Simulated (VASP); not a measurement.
# Tm3F (I4/mmm) in VASP: notebook

Tm3F is run at these levels: PBE; tasks: single point.

Everything below comes from runs of VASP 6.6.1. Logs are shortened: lines on timing, memory, paths and dates and some standing lists are left out, and cuts for length are marked.

### 1 The cell of the first run

The structure is tetragonal, space group I4/mmm (No. 139). Conventional cell: a = 4.230 Å, b = 4.230 Å, c = 11.706 Å, α = 90.00°, β = 90.00°, γ = 90.00°. Tm (site symmetry -4m2) has 8 Tm at 2.99 to 3.61 Å and 4 F at 3.61 Å within 3.9 Å. Tm (site symmetry 4/mmm) has 4 F at 2.99 Å and 8 Tm at 3.61 Å within 3.9 Å. F (site symmetry 4/mmm) has 12 Tm at 2.99 to 3.61 Å within 3.9 Å.

The cell was generated, and may not be a known phase.

### 2 Single point, PBE

Contents of INCAR:

```
  PREC = Accurate
  ENCUT = 600
  EDIFF = 1E-6
  ISMEAR = 0
  SIGMA = 0.1
  LREAL = F
  LASPH = T
  NELM = 200
  ALGO = Normal
  ISIF = 2
  LWAVE = F
  LCHARG = T
  GGA = PE
  LELF = T
  LVHAR = T
  NBANDS = 25
  GGA_COMPAT = F
  LMAXMIX = 6
```

Contents of KPOINTS:

```
Automatic mesh
0
Gamma
  16 16 16
```

Contents of POSCAR:

```
Tm3F
1.0
   -2.1152164868      2.1152164868      5.8530655488
    2.1152164868     -2.1152164868      5.8530655488
    2.1152164868      2.1152164868     -5.8530655488
Tm F
3 1
Direct
    0.7500000000      0.2500000000      0.5000000000
    0.2500000000      0.7500000000      0.5000000000
    0.5000000000      0.5000000000      0.0000000000
    0.0000000000      0.0000000000      0.0000000000
```

Potentials or basis: VASP PAW PBE potentials, release 64 (Tm_3, F), 4f in core.

Launch:

```console
> cat potpaw_PBE.64/Tm_3/POTCAR potpaw_PBE.64/F/POTCAR > POTCAR
> mpirun -np 1 vasp_std > vasp.out
```

OUTCAR:

```text
PREC = Accurate
   ENCUT = 600
   EDIFF = 1E-6
   ISMEAR = 0
   LREAL = F
   LASPH = T
   NELM = 200
   ISIF = 2
   GGA = PE

 ion  position               nearest neighbor table
   1  0.750  0.250  0.500-   2 2.99   2 2.99   2 2.99   2 2.99   3 3.61   3 3.61   3 3.61   3 3.61

   2  0.250  0.750  0.500-   1 2.99   1 2.99   1 2.99   1 2.99   3 3.61   3 3.61   3 3.61   3 3.61

   3  0.500  0.500  0.000-   2 3.61   1 3.61   1 3.61   2 3.61   1 3.61   2 3.61   2 3.61   1 3.61

   4  0.000  0.000  0.000-

  LATTYP: Found a body centered tetragonal cell.
 ALAT       =     4.2304329736
 C/A-ratio  =     2.7671236421

  Lattice vectors:

 A1 = (  -2.1152164868,   2.1152164868,   5.8530655488)
 A2 = (   2.1152164868,  -2.1152164868,   5.8530655488)
 A3 = (   2.1152164868,   2.1152164868,  -5.8530655488)

Analysis of symmetry for initial positions (statically):
=====================================================================
 Subroutine PRICEL returns:
 Original cell was already a primitive cell.

 Routine SETGRP: Setting up the symmetry group for a
 body centered tetragonal supercell.

 Subroutine GETGRP returns: Found 16 space group operations
 (whereof 16 operations were pure point group operations)
 out of a pool of 16 trial point group operations.

The static configuration has the point symmetry D_4h.

Analysis of symmetry for dynamics (positions and initial velocities):
=====================================================================
 Subroutine PRICEL returns:
 Original cell was already a primitive cell.

 Routine SETGRP: Setting up the symmetry group for a
 body centered tetragonal supercell.

 Subroutine GETGRP returns: Found 16 space group operations
 (whereof 16 operations were pure point group operations)
 out of a pool of 16 trial point group operations.

The dynamic configuration has the point symmetry D_4h.

 Subroutine INISYM returns: Found 16 space group operations
 (whereof 16 operations are pure point group operations),
 and found     1 'primitive' translations

----------------------------------------------------------------------------------------

                                     Primitive cell

  volume of cell :     104.7498
[... 88 lines left out ...]
   LNONCOLLINEAR =      F non collinear calculations
   LSORBIT =      F    spin-orbit coupling
   LASPH  =      T    aspherical Exc in radial PAW
   ENCUT  =  600.0 eV  44.10 Ry    6.64 a.u.  13.13 13.13 13.13*2*pi/ulx,y,z
   NELM   =    200;   NELMIN=  2; NELMDL= -5     # of ELM steps
   EDIFF  = 0.1E-05   stopping-criterion for ELM
   LREAL  =      F    real-space projection
   EDIFFG = 0.1E-04   stopping-criterion for IOM
   NSW    =      0    number of steps for IOM
   IBRION =     -1    ionic relax: 0-MD 1-quasi-New 2-CG
   NFREE  =      0    steps in history (QN), initial steepest desc. (CG)
   ISIF   =      2    stress and relaxation
   ISYM   =      2    0-nonsym 1-usesym 2-fastsym
   POTIM  = 0.5000    time-step for ionic-motion
   TEBEG  =    0.0;   TEEND  =   0.0 temperature during run
   PSTRESS=    0.0 pullay stress
   NELECT =      34.0000    total number of electrons
   NUPDOWN=      -1.0000    fix difference up-down
   EMIN   =  10.00;   EMAX   =-10.00  energy-range for DOS
   EFERMI =   0.00;   METHOD = LEGACY
   ISMEAR =     0;   SIGMA  =   0.10  broadening in eV -4-tet -1-fermi 0-gaus
   EFERMI_NEDOS =   21; number of points for ismear=-14 and -15
   IALGO  =     38    algorithm
   IMIX   =      4    mixing-type and parameters
     AMIX     =   0.40;   BMIX     =  1.00
     AMIX_MAG =   1.60;   BMIX_MAG =  1.00
  volume/ion in A,a.u.               =      26.19       176.72
  Fermi-wavevector in a.u.,A,eV,Ry     =   1.125080  2.126093 17.222327  1.265805
  Thomas-Fermi vector in A             =   2.261755
   LORBIT       =      0    0 simple, 1 ext, 2 COOP (PROOUT), +10 PAW based schemes
   GGA     = PE    functional components
   LHFCALC =     F    Hartree Fock is set to
   AEXX    =    0.0000 exact exchange contribution
   IVDW    =     0    specifies the selected vdW correction
   LEPSILON=     F    determine dielectric tensor
   LRPA    =     F    only Hartree local field effects (RPA)
 non-spin polarized calculation
 Gauss-broadening in eV      SIGMA  =   0.10
  energy-cutoff  :      600.00
  volume of cell :      104.75
 maximum number of plane-waves:      3522
 NGX is ok and might be reduce to    54
   NGX = 27   NGY = 27   NGZ = 27

 number of electron      34.0000005 magnetization

 Free energy of the ion-electron system (eV)
  ---------------------------------------------------
  ext. energy  EPLUGINS =         0.00000000
  ---------------------------------------------------
  free energy    TOTEN  =       -16.31199033 eV

  energy without entropy =      -16.28617625  energy(sigma->0) =      -16.29908329

 E-fermi :   2.7055     XC(G=0):  -9.5936

 val. band max:        2.7054434150   @ k =  -0.1250   0.4375   0.1250
 cond. band min:       2.7066991134   @ k =  -0.2500  -0.3750   0.1875
 fundamental gap:      0.0012556984
 Fermi energy:         2.7055264854

 k-point     1 :       0.0000    0.0000    0.0000
  band No.  band energies     occupation
      1     -23.9362      2.00000
      2     -23.9362      2.00000
      3     -23.7143      2.00000
      4     -23.1696      2.00000
      5     -23.1696      2.00000
      6     -22.7649      2.00000
[... 661 lines left out ...]
     24       4.9121      0.00000
     25       5.7490      0.00000

 [... further k-points ...]

------------------------ aborting loop because EDIFF is reached ----------------------------------------

  FORCE on cell =-STRESS in cart. coord.  units (eV):
  Direction    XX          YY          ZZ          XY          YZ          ZX
  --------------------------------------------------------------------------------------
  -------------------------------------------------------------------------------------
  Total        0.1691821      0.1691821      0.2582081      0.0000000      0.0000000     -0.0000000
  in kB        2.5876887      2.5876887      3.9493668      0.0000000      0.0000000     -0.0000000
  external PRESSURE =       3.0415814 kB  Pullay stress =       0.0000000 kB

 VOLUME and BASIS-vectors are now :
 -----------------------------------------------------------------------------
  energy-cutoff  :      600.00
  volume of cell :      104.75
      direct lattice vectors                 reciprocal lattice vectors
    -2.115216487  2.115216487  5.853065549     0.000000000  0.236382424  0.085425320
     2.115216487 -2.115216487  5.853065549     0.236382424  0.000000000  0.085425320
     2.115216487  2.115216487 -5.853065549     0.236382424  0.236382424  0.000000000

 POSITION                                       TOTAL-FORCE (eV/Angst)
 -----------------------------------------------------------------------------------
     -0.00000      2.11522      2.92653         0.000000     -0.000000     -0.000000
      2.11522     -0.00000      2.92653        -0.000000      0.000000      0.000000
      0.00000      0.00000      5.85307         0.000000     -0.000000      0.000000
      0.00000      0.00000      0.00000         0.000000     -0.000000      0.000000
 -----------------------------------------------------------------------------------
    total drift:                                0.000000      0.000000      0.000000

  FREE ENERGIE OF THE ION-ELECTRON SYSTEM (eV)
  ---------------------------------------------------
  free  energy   TOTEN  =       -16.3119903349 eV

  energy  without entropy=      -16.2861762513  energy(sigma->0) =      -16.29908329
```

OSZICAR:

```text
N       E                     dE             d eps       ncg     rms          rms(c)
DAV:   1     0.250638477911E+03    0.25064E+03   -0.15087E+04 17474   0.142E+03
DAV:   2     0.279729963768E+02   -0.22267E+03   -0.21498E+03 17546   0.478E+02
DAV:   3    -0.143838822803E+02   -0.42357E+02   -0.39307E+02 31258   0.108E+02
DAV:   4    -0.179601742045E+02   -0.35763E+01   -0.34984E+01 29214   0.275E+01
DAV:   5    -0.180022535689E+02   -0.42079E-01   -0.41814E-01 28652   0.393E+00    0.247E+01
DAV:   6    -0.164192101815E+02    0.15830E+01   -0.59178E+00 24635   0.140E+01    0.150E+01
DAV:   7    -0.163671382813E+02    0.52072E-01   -0.11702E+00 26964   0.672E+00    0.706E+00
DAV:   8    -0.163212999938E+02    0.45838E-01   -0.29484E-01 27739   0.360E+00    0.149E+00
DAV:   9    -0.163121259812E+02    0.91740E-02   -0.53214E-02 26324   0.140E+00    0.326E-01
DAV:  10    -0.163120221793E+02    0.10380E-03   -0.42398E-03 25562   0.432E-01    0.117E-01
DAV:  11    -0.163119948503E+02    0.27329E-04   -0.53756E-04 27612   0.150E-01    0.243E-02
DAV:  12    -0.163119932275E+02    0.16228E-05   -0.35648E-05 26374   0.455E-02    0.107E-02
DAV:  13    -0.163119905877E+02    0.26398E-05   -0.55210E-06 21396   0.151E-02    0.459E-03
DAV:  14    -0.163119903349E+02    0.25273E-06   -0.14506E-06 16908   0.961E-03
   1 F= -.16311990E+02 E0= -.16299083E+02  d E =-.258141E-01
```

stdout:

```text
POSCAR found type information on POSCAR TmF
 POSCAR found :  2 types and       4 ions
 scaLAPACK will be used
 LDA part: xc-table for (Slater+PW92), standard interpolation
 POSCAR, INCAR and KPOINTS ok, starting setup
 FFT: planning ... GRIDC
 FFT: planning ... GRID_SOFT
 FFT: planning ... GRID
 WAVECAR not read
 entering main loop
```

It took 40 min on 1 thread of Intel Xeon Platinum 8488C (Sapphire Rapids), shared host; peak memory 1.1 GiB.

What came out:

```yaml
Free_energy: -16.3120 eV
Pressure: 0.3 GPa
Band_gap_on_the_k_mesh: zero (bands 17 and 18 overlap by 0.56 eV)
```

Stress tensor (GPa, compression positive):
```
0.26 0.00 0.00
0.00 0.26 0.00
0.00 0.00 0.39
```

Levels at points of the mesh, in eV from the Fermi level:
```csv
k point,band 15,band 16,band 17,band 18,band 19,band 20
"(0.00, 0.00, 0.00)",-1.89,-1.48,-0.44,0.26,0.99,0.99
"(0.50, 0.00, 0.00)",-1.57,-0.25,0.10,0.47,1.00,1.32
"(0.50, 0.50, 0.00)",-1.65,-0.97,-0.42,0.47,0.71,0.74
"(0.50, 0.50, 0.50)",-2.64,-1.78,-0.39,-0.36,-0.08,-0.08
```

Caveat: spin-orbit coupling is left out, which moves the levels of the heavy elements; the 4f electrons are frozen in the core, so they carry no moment and show no levels; the run has no spin polarisation.

(Part 1 of 2 ends here.)

The gap in the log of VASP goes by the Fermi energy; the results here count the filled bands.